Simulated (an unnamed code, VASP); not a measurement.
**One calculation of MgO, two programs**

The input INCAR:

```
PREC = Accurate ; ENCUT = 520
EDIFF = 1E-6 ; ISMEAR = 0
SIGMA = 0.02 ; LREAL = False
LASPH = True ; NELM = 120
ALGO = Normal ; ISIF = 2
LWAVE = False ; LCHARG = True
LDIPOL = True ; IDIPOL = 3
DIPOL = 0.5 0.5 0.500 ; GGA = CA
LELF = True ; LVHAR = True
LVACPOTAV = True ; NBANDS = 11
GGA_COMPAT = False ; NELMDL = -8
```

KPOINTS

```
regular mesh
0
Gamma
  9 9 1
```

Contents of POSCAR:

```
MgO
1.0
    3.3330000000      0.0000000000      0.0000000000
   -1.6665000000      2.8864626708      0.0000000000
    0.0000000000      0.0000000000     28.0000000000
Mg O
1 1
Direct
    0.3333333333      0.6666666667      0.5153035714
    0.6666666667      0.3333333333      0.4846964286
```

Input for the unnamed code:

```yaml
crystal:
  lattice:
    - [3.333, 0.0, 0.0]
    - [-1.6665, 2.8864626708, 0.0]
    - [0.0, 0.0, 28.0]
  atoms:
    - { symbol: Mg, position: [0.3333333333, 0.6666666667, 0.5153035714] }
    - { symbol: O, position: [0.6666666667, 0.3333333333, 0.4846964286] }
  periodic: [true, true, false]
basis:
  ecutwfc: 420
kpoints:
  mp_grid: { grid: [9, 9, 1] }
hamiltonian:
  xc: lda
scf:
  occupations: { method: gaussian, width: 0.02 }
output:
  forces: true
  stress: true
  eigenvalues: true
```

Alike in both runs: task single point; functional LDA; k mesh 9 × 9 × 1; occupations gaussian, width 0.02 eV; no spin polarisation.

```csv
,VASP,unnamed code
version,VASP 6.6.1,unnamed code
potentials or method,"VASP PAW LDA potentials, release 64 (Mg, O), cutoff 520 eV","scalar-relativistic, plane waves, PAW"
valence electrons in the cell,8,16
```

VASP gave:

| Item | Value |
| --- | --- |
| gap on the k mesh at the Fermi level (eV) | 0.65 |
| least direct gap on the mesh (eV) | 0.65 |
| rms of the force components (eV/Å) | 2.512 |

Which values does the unnamed code return?

gap on the k mesh at the Fermi level (eV): 0.67; least direct gap on the mesh (eV): 0.67; rms of the force components (eV/Å): 2.491.

LDA's correlation is that of Perdew and Zunger in VASP and of Perdew and Wang (1992) in the unnamed code. Atom by atom the forces differ by 0.021 eV/Å (rms over components). VASP's potentials hold 8 valence electrons a cell and the unnamed code's 16, so a difference there can come from the potentials and not from the codes.

Cost of the runs:

- unnamed code: 0.72 s of wall time on 4 threads of an Intel Xeon 6975P-C (Granite Rapids), started by `dft run input.yaml --threads 4 --pin off --max-ram 12288MiB --backend cpu --events-out ev --progress --plain --runs-dir out`.

Each run was timed once on a shared host, so it is rough. A time includes anything else that the run computed. The unnamed code was a development build. These times show the scale of the cost.
